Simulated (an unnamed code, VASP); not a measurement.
**Two plane-wave programs on Nb**

```
Nb
1.0
    -1.62347    1.62347    1.62347
     1.62347   -1.62347    1.62347
     1.62347    1.62347   -1.62347
Nb
1
Direct
  0.00000 0.00000 0.00000
```

Alike in both runs: task relaxation of cell and atoms; functional LDA; k mesh 16 × 16 × 16; occupations fermi-dirac, width 0.15 eV; no spin polarisation.

|  | VASP | unnamed code |
| --- | --- | --- |
| version | VASP 6.6.1 | unnamed code |
| potentials or method | VASP PAW LDA potentials, release 64 (Nb_sv), cutoff 600 eV | scalar-relativistic, plane waves, PAW |
| valence electrons in the cell | 13 | 13 |

|  | VASP | unnamed code | unnamed code less VASP |
| --- | --- | --- | --- |
| gap on the k mesh at the Fermi level, each at its own relaxed structure (eV) | none | none | - |
| relaxed volume (Å³/atom) | 17.15 | 17.16 | +0.008 |
| relaxed cell length with the largest relative difference (Å) | 2.814 | 2.814 | +0.0004 |

LDA's correlation is that of Perdew and Zunger in VASP and of Perdew and Wang (1992) in the unnamed code. A gap of «none» marks a metal or a gap that the smearing closes.

How long it took:

|  | VASP | unnamed code |
| --- | --- | --- |
| wall time | not given | 3.1 s |
| run on | 1 core | 4 threads |
| processor | Intel Xeon 6975P-C | Arm Neoverse V1 |
| launch command | `mpirun -np 1 vasp_std > vasp.out` | `dft run input.yaml --threads 4 --pin off --max-ram 10240MiB --backend cpu --events-out ev --progress --plain --runs-dir out` |

Each time is that of a single run on a host shared with other jobs, which can slow it. The unnamed code's time covers its whole relaxation, of 4 steps. The unnamed code was a development build.
